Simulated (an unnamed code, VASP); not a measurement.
AlIn3Sb4: VASP beside the unnamed code

```
CELL_PARAMETERS angstrom
4.61398 0.00000 0.00000
0.00000 4.61398 0.00000
0.00000 0.00000 13.07367
ATOMIC_POSITIONS crystal
Al 0.50000 0.50000 0.00000
In 0.00000 0.00000 0.75769
In 0.00000 0.00000 0.24231
In 0.50000 0.50000 0.50000
Sb 0.50000 0.00000 0.88758
Sb 0.00000 0.50000 0.11242
Sb 0.50000 0.00000 0.37110
Sb 0.00000 0.50000 0.62890
```

Alike in both runs: functional PBE; k mesh 8 × 8 × 4; occupations gaussian, width 0.1 eV; no spin polarisation.

The unnamed code relaxed the structure, and its values are those at the end. VASP's run is a single point on that final structure, the one shown.

|  | VASP | unnamed code |
| --- | --- | --- |
| version | VASP 6.6.1 | unnamed code |
| potentials or method | VASP PAW PBE potentials, release 64 (Al, In_d, Sb), cutoff 520 eV | scalar-relativistic, plane waves, PAW |
| valence electrons in the cell | 62 | 102 |

The unnamed code gave:

| Property | Result |
| --- | --- |
| gap on the k mesh at the Fermi level (eV) | none |
| pressure (GPa) | 0.0 |
| rms of the force components (eV/Å) | 0.000 |

What did VASP give for the same quantities?

gap on the k mesh at the Fermi level (eV): none; pressure (GPa): 0.0; rms of the force components (eV/Å): 0.004.

A gap of «none» marks a metal or a gap that the smearing closes. With one functional, cell and mesh, what is left measures potentials, basis and numerics. VASP's potentials hold 62 valence electrons a cell and the unnamed code's 102, so a difference there can come from the potentials and not from the codes.

Neither program's run includes spin-orbit coupling.

Cost of the runs:

- unnamed code: 191 s of wall time on 1 thread of an Intel Xeon 6975P-C (Granite Rapids), started by `dft run input.yaml --threads 1 --pin off --max-ram 2560MiB --backend cpu --events-out ev --progress --plain --runs-dir out`.

Each time is that of a single run on a shared host, so it is rough. The unnamed code's time covers its whole relaxation, of 5 steps. The unnamed code was a development build.
